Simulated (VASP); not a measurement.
# PbO (P4/nmm) in VASP: single point with PBE+D3(BJ)

Aim: the single point of PbO with PBE+D3(BJ).

Everything below comes from runs of VASP 6.6.1. Logs are shortened: lines on timing, memory, paths and dates and some standing lists are left out, and cuts for length are marked.

### Step 1. The cell of the first run

Symmetry: P4/nmm, No. 129, tetragonal system. Conventional cell: a = 4.034 Å, b = 4.034 Å, c = 4.993 Å, α = 90.00°, β = 90.00°, γ = 90.00°. Pb (site symmetry 4mm) has 4 O at 2.34 Å within 3.1 Å. Within 3.1 Å of O (site symmetry -4m2) lie 4 Pb at 2.34 Å and 4 O at 2.85 Å.

### Step 2. Single point, PBE+D3(BJ)

Input file INCAR:

```
SYSTEM = PbO
ALGO = Normal ; EDIFF = 1E-6
ENCUT = 600 ; GGA = PE
GGA_COMPAT = .FALSE. ; ISIF = 2
ISMEAR = 0 ; IVDW = 12
LASPH = .TRUE. ; LCHARG = .FALSE.
LREAL = .FALSE. ; LWAVE = .FALSE.
NBANDS = 28 ; NELM = 120
PREC = Accurate ; SIGMA = 0.02
```

Input file KPOINTS:

```
k-points
0
G
  10 10 8
  0 0 0
```

Input file POSCAR:

```
PbO
1.0
    4.0342414831      0.0000000000      0.0000000000
    0.0000000000      4.0342414831      0.0000000000
    0.0000000000      0.0000000000      4.9931696565
Pb O
2 2
Direct
    0.0000000000      0.5000000000      0.2377604739
    0.5000000000      0.0000000000      0.7622395261
    0.0000000000      0.0000000000      0.0000000000
    0.5000000000      0.5000000000      0.0000000000
```

Potentials or basis: VASP PAW PBE potentials, release 64 (Pb_d, O).

The run is started by

```console
$ cat potpaw_PBE.64/Pb_d/POTCAR potpaw_PBE.64/O/POTCAR > POTCAR
$ mpirun -np 1 vasp_std > vasp.out
```

OUTCAR:

```text
SYSTEM = PbO
   EDIFF = 1E-6
   ENCUT = 600
   GGA = PE
   ISIF = 2
   ISMEAR = 0
   IVDW = 12
   LASPH = .TRUE.
   LREAL = .FALSE.
   NELM = 120
   PREC = Accurate
 IVDW          = 12

 ion  position               nearest neighbor table
   1  0.000  0.500  0.238-   3 2.34   4 2.34   3 2.34   4 2.34   2 3.71   2 3.71   2 3.71   2 3.71
                             2 3.87   2 3.87   2 3.87   2 3.87
   2  0.500  0.000  0.762-   3 2.34   4 2.34   4 2.34   3 2.34   1 3.71   1 3.71   1 3.71   1 3.71
                             1 3.87   1 3.87   1 3.87   1 3.87
   3  0.000  0.000  0.000-   1 2.34   2 2.34   1 2.34   2 2.34
   4  0.500  0.500  0.000-   1 2.34   2 2.34   2 2.34   1 2.34

  LATTYP: Found a simple tetragonal cell.
 ALAT       =     4.0342414831
 C/A-ratio  =     1.2376972666

  Lattice vectors:

 A1 = (   4.0342414831,   0.0000000000,   0.0000000000)
 A2 = (   0.0000000000,   4.0342414831,   0.0000000000)
 A3 = (   0.0000000000,   0.0000000000,   4.9931696565)

Analysis of symmetry for initial positions (statically):
=====================================================================
 Subroutine PRICEL returns:
 Original cell was already a primitive cell.

 Routine SETGRP: Setting up the symmetry group for a
 simple tetragonal supercell.

 Subroutine GETGRP returns: Found 16 space group operations
 (whereof  8 operations were pure point group operations)
 out of a pool of 16 trial point group operations.

The static configuration has the point symmetry D_2d.
 The point group associated with its full space group is D_4h.

Analysis of symmetry for dynamics (positions and initial velocities):
=====================================================================
 Subroutine PRICEL returns:
 Original cell was already a primitive cell.

 Routine SETGRP: Setting up the symmetry group for a
 simple tetragonal supercell.

 Subroutine GETGRP returns: Found 16 space group operations
 (whereof  8 operations were pure point group operations)
 out of a pool of 16 trial point group operations.

The dynamic configuration has the point symmetry D_2d.
 The point group associated with its full space group is D_4h.

 Subroutine INISYM returns: Found 16 space group operations
 (whereof  8 operations are pure point group operations),
 and found     1 'primitive' translations

----------------------------------------------------------------------------------------

                                     Primitive cell

  volume of cell :      81.2644

  direct lattice vectors                    reciprocal lattice vectors
     4.034241483  0.000000000  0.000000000     0.247878072  0.000000000  0.000000000
     0.000000000  4.034241483  0.000000000     0.000000000  0.247878072  0.000000000
     0.000000000  0.000000000  4.993169657     0.000000000  0.000000000  0.200273587

  length of vectors
     4.034241483  4.034241483  4.993169657     0.247878072  0.247878072  0.200273587

  position of ions in fractional coordinates (direct lattice)
     0.000000000  0.500000000  0.237760474
     0.500000000  0.000000000  0.762239526
     0.000000000  0.000000000  0.000000000
     0.500000000  0.500000000  0.000000000

  ion indices of the primitive-cell ions
   primitive index   ion index
                 1           1
                 2           2
                 3           3
                 4           4

----------------------------------------------------------------------------------------

 KPOINTS: k-points

Automatic generation of k-mesh.
 Grid dimensions read from file:
 generate k-points for:   10   10    8

 Generating k-lattice:

  Cartesian coordinates                     Fractional coordinates (reciprocal lattice)
     0.024787807  0.000000000  0.000000000     0.100000000  0.000000000  0.000000000
     0.000000000  0.024787807  0.000000000     0.000000000  0.100000000  0.000000000
     0.000000000  0.000000000  0.025034198     0.000000000  0.000000000  0.125000000

  Length of vectors
     0.024787807  0.024787807  0.025034198

  Shift w.r.t. Gamma in fractional coordinates (k-lattice)
     0.000000000  0.000000000  0.000000000

 Subroutine IBZKPT returns following result:
 ===========================================

 Found    105 irreducible k-points:

 Following reciprocal coordinates:
            Coordinates               Weight
  0.000000  0.000000  0.000000      1.000000
  0.100000  0.000000  0.000000      4.000000
  0.200000  0.000000  0.000000      4.000000
  0.300000  0.000000  0.000000      4.000000
  0.400000  0.000000  0.000000      4.000000
  0.500000  0.000000  0.000000      2.000000
[... 16 lines left out ...]
  0.100000  0.000000  0.125000      8.000000
  0.200000  0.000000  0.125000      8.000000
 [... further k-points ...]
   k-points           NKPTS =    105   k-points in BZ     NKDIM =    105   number of bands    NBANDS=     28
   number of dos      NEDOS =    301   number of ions     NIONS =      4
   total plane-waves  NPLWV =  40960
   dimension x,y,z NGX =    32 NGY =   32 NGZ =   40
   dimension x,y,z NGXF=    64 NGYF=   64 NGZF=   80
   ions per type =               2   2
   NGX,Y,Z   is equivalent  to a cutoff of  13.19, 13.19, 13.32 a.u.
   NGXF,Y,Z  is equivalent  to a cutoff of  26.37, 26.37, 26.64 a.u.
 SYSTEM =  PbO
   PREC   = accura    normal or accurate (medium, high low for compatibility)
   ISTART =      0    job   : 0-new  1-cont  2-samecut
   ICHARG =      2    charge: 1-file 2-atom 10-const
   ISPIN  =      1    spin polarized calculation?
   LNONCOLLINEAR =      F non collinear calculations
   LSORBIT =      F    spin-orbit coupling
   LASPH  =      T    aspherical Exc in radial PAW
   ENCUT  =  600.0 eV  44.10 Ry    6.64 a.u.   8.06  8.06  9.97*2*pi/ulx,y,z
   NELM   =    120;   NELMIN=  2; NELMDL= -5     # of ELM steps
   EDIFF  = 0.1E-05   stopping-criterion for ELM
   LREAL  =      F    real-space projection
   EDIFFG = 0.1E-04   stopping-criterion for IOM
   NSW    =      0    number of steps for IOM
   IBRION =     -1    ionic relax: 0-MD 1-quasi-New 2-CG
   NFREE  =      0    steps in history (QN), initial steepest desc. (CG)
   ISIF   =      2    stress and relaxation
   ISYM   =      2    0-nonsym 1-usesym 2-fastsym
   POTIM  = 0.5000    time-step for ionic-motion
   TEBEG  =    0.0;   TEEND  =   0.0 temperature during run
   PSTRESS=    0.0 pullay stress
   NELECT =      40.0000    total number of electrons
   NUPDOWN=      -1.0000    fix difference up-down
   EMIN   =  10.00;   EMAX   =-10.00  energy-range for DOS
   EFERMI =   0.00;   METHOD = LEGACY
   ISMEAR =     0;   SIGMA  =   0.02  broadening in eV -4-tet -1-fermi 0-gaus
   EFERMI_NEDOS =   21; number of points for ismear=-14 and -15
   IALGO  =     38    algorithm
   IMIX   =      4    mixing-type and parameters
     AMIX     =   0.40;   BMIX     =  1.00
     AMIX_MAG =   1.60;   BMIX_MAG =  1.00
  volume/ion in A,a.u.               =      20.32       137.10
  Fermi-wavevector in a.u.,A,eV,Ry     =   1.292592  2.442645 22.732533  1.670794
  Thomas-Fermi vector in A             =   2.424290
   LORBIT       =      0    0 simple, 1 ext, 2 COOP (PROOUT), +10 PAW based schemes
   GGA     = PE    functional components
   LHFCALC =     F    Hartree Fock is set to
   AEXX    =    0.0000 exact exchange contribution
   IVDW    =    12    specifies the selected vdW correction
   LEPSILON=     F    determine dielectric tensor
   LRPA    =     F    only Hartree local field effects (RPA)
 non-spin polarized calculation
 Gauss-broadening in eV      SIGMA  =   0.02
  energy-cutoff  :      600.00
  volume of cell :       81.26
 maximum number of plane-waves:      2752
   NGX = 17   NGY = 17   NGZ = 19

 number of electron      40.0000013 magnetization

 Free energy of the ion-electron system (eV)
  ---------------------------------------------------
  ext. energy  EPLUGINS =         0.00000000
  ---------------------------------------------------
  free energy    TOTEN  =       -21.46854185 eV

  energy without entropy =      -21.46854185  energy(sigma->0) =      -21.46854185

 E-fermi :   4.9025     XC(G=0):  -9.7293

 val. band max:        4.8209820861   @ k =   0.1000   0.1000   0.0000
 cond. band min:       6.0938622300   @ k =   0.5000   0.5000   0.0000
 fundamental gap:      1.2728801439
 Fermi energy:         4.9025498854

 k-point     1 :       0.0000    0.0000    0.0000
  band No.  band energies     occupation
      1     -13.2522      2.00000
      2     -12.8137      2.00000
      3     -11.1144      2.00000
      4     -11.1144      2.00000
      5     -11.0632      2.00000
      6     -11.0259      2.00000
[... 20 lines left out ...]
     27      12.3650      0.00000
     28      12.9188      0.00000

 k-point     2 :       0.1000    0.0000    0.0000
  band No.  band energies     occupation
      1     -13.2330      2.00000
      2     -12.8184      2.00000
      3     -11.1099      2.00000
      4     -11.1087      2.00000
      5     -11.0569      2.00000
      6     -11.0212      2.00000
[... 20 lines left out ...]
     27      12.5203      0.00000
     28      13.5395      0.00000

 k-point     3 :       0.2000    0.0000    0.0000
  band No.  band energies     occupation
      1     -13.1807      2.00000
      2     -12.8341      2.00000
      3     -11.0969      2.00000
      4     -11.0922      2.00000
      5     -11.0380      2.00000
      6     -11.0063      2.00000
[... 20 lines left out ...]
     27      12.6960      0.00000
     28      14.8714      0.00000

 k-point     4 :       0.3000    0.0000    0.0000
  band No.  band energies     occupation
      1     -13.1092      2.00000
      2     -12.8631      2.00000
      3     -11.0772      2.00000
      4     -11.0684      2.00000
      5     -11.0079      2.00000
      6     -10.9946      2.00000
[... 20 lines left out ...]
     27      12.9533      0.00000
     28      15.9020      0.00000

 k-point     5 :       0.4000    0.0000    0.0000
  band No.  band energies     occupation
      1     -13.0336      2.00000
      2     -12.9068      2.00000
      3     -11.0535      2.00000
      4     -11.0425      2.00000
      5     -11.0079      2.00000
      6     -11.0005      2.00000
[... 20 lines left out ...]
     27      13.3531      0.00000
     28      14.8394      0.00000

 k-point     6 :       0.5000    0.0000    0.0000
  band No.  band energies     occupation
      1     -12.9644      2.00000
      2     -12.9644      2.00000
      3     -11.0292      2.00000
      4     -11.0292      2.00000
      5     -11.0187      2.00000
      6     -11.0187      2.00000
[... 463 lines left out ...]
      5     -10.9333      2.00000
      6     -10.9333      2.00000
[... 20 lines left out ...]
     27      13.4855      0.00000
     28      13.4855      0.00000

 k-point    22 :       0.0000    0.0000    0.1250
  band No.  band energies     occupation
      1     -13.2488      2.00000
      2     -12.8113      2.00000
      3     -11.1085      2.00000
      4     -11.1085      2.00000
      5     -11.0571      2.00000
      6     -11.0308      2.00000
[... 20 lines left out ...]
     27      12.2988      0.00000
     28      13.0147      0.00000

 k-point    23 :       0.1000    0.0000    0.1250
  band No.  band energies     occupation
      1     -13.2300      2.00000
      2     -12.8163      2.00000
      3     -11.1051      2.00000
      4     -11.1028      2.00000
      5     -11.0513      2.00000
      6     -11.0255      2.00000
[... 20 lines left out ...]
     27      12.5368      0.00000
     28      13.5812      0.00000

 k-point    24 :       0.2000    0.0000    0.1250
  band No.  band energies     occupation
      1     -13.1791      2.00000
      2     -12.8328      2.00000
      3     -11.0952      2.00000
      4     -11.0864      2.00000
      5     -11.0334      2.00000
      6     -11.0094      2.00000
[... 20 lines left out ...]
     27      12.8373      0.00000
     28      14.8566      0.00000

 [... further k-points ...]

------------------------ aborting loop because EDIFF is reached ----------------------------------------

 Edisp (eV)   -0.93413

 E8    (eV) :    -0.4283

  FORCE on cell =-STRESS in cart. coord.  units (eV):
  Direction    XX          YY          ZZ          XY          YZ          ZX
  --------------------------------------------------------------------------------------
  -------------------------------------------------------------------------------------
  Total       0.02678     0.02678     0.01359     0.00000    -0.00000     0.00000
  in kB       0.52808     0.52808     0.26796     0.00000    -0.00000     0.00000
  external pressure =        0.44 kB  Pullay stress =        0.00 kB

 VOLUME and BASIS-vectors are now :
 -----------------------------------------------------------------------------
  energy-cutoff  :      600.00
  volume of cell :       81.26
      direct lattice vectors                 reciprocal lattice vectors
     4.034241483  0.000000000  0.000000000     0.247878072  0.000000000  0.000000000
     0.000000000  4.034241483  0.000000000     0.000000000  0.247878072  0.000000000
     0.000000000  0.000000000  4.993169657     0.000000000  0.000000000  0.200273587

 POSITION                                       TOTAL-FORCE (eV/Angst)
 -----------------------------------------------------------------------------------
      0.00000      2.01712      1.18718        -0.000000      0.000000      0.035685
      2.01712      0.00000      3.80599         0.000000      0.000000     -0.035685
      0.00000      0.00000      0.00000         0.000000     -0.000000      0.000000
      2.01712      2.01712      0.00000         0.000000      0.000000      0.000000
 -----------------------------------------------------------------------------------
    total drift:                                0.000000     -0.000000     -0.000000

  FREE ENERGIE OF THE ION-ELECTRON SYSTEM (eV)
  ---------------------------------------------------
  free  energy   TOTEN  =       -22.4026678284 eV

  energy  without entropy=      -22.4026678284  energy(sigma->0) =      -22.40266783
```

It took 2.7 min on 1 thread of Oxide Virtual Turin-like, shared host; peak memory 0.34 GiB.

Results:

* Free energy: -22.4027 eV
* Pressure: 0.0 GPa
* Largest force: 0.036 eV/Å
* Band gap on the k mesh: 1.27 eV (least direct gap 2.19 eV)
* Dispersion energy per atom: -0.234 eV

Forces in eV/Å, atoms in the order of the input:
```
Pb   0.000  0.000  0.036
Pb   0.000  0.000 -0.036
O    0.000  0.000  0.000
O    0.000  0.000  0.000
```

Caveat: spin-orbit coupling is left out, which moves the levels of the heavy elements.
